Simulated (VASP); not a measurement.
A run of VASP 6.6.1:

File INCAR:

```
PREC = Accurate
ENCUT = 400
EDIFF = 1E-8
ISMEAR = -1
SIGMA = 0.03
LREAL = False
LASPH = True
NELM = 120
ALGO = Normal
ISIF = 2
LWAVE = False
LCHARG = False
GGA = PS
LEFG = True
NBANDS = 12
GGA_COMPAT = False
```

File KPOINTS:

```
Automatic mesh
0
Gamma
  16 16 16
```

POSCAR

```
Ga
1.0
   -1.4180400000      1.4180400000      2.2290000000
    1.4180400000     -1.4180400000      2.2290000000
    1.4180400000      1.4180400000     -2.2290000000
Ga
1
Direct
    0.0000000000      0.0000000000      0.0000000000
```

Potentials or basis: VASP PAW PBE potentials, release 64 (Ga_d).

Launch:

```bash
$ cat potpaw_PBE.64/Ga_d/POTCAR > POTCAR
$ mpirun -np 1 vasp_std > vasp.out
```

Hardware: 1 thread of Intel Xeon 8481C, on a shared host.

Task: How long does it take, and how much memory?

Result: Run time: 37 s on 1 thread of Intel Xeon 8481C, on a shared host, peak memory 0.16 GiB. Counts: scf iterations 13, k points 349.
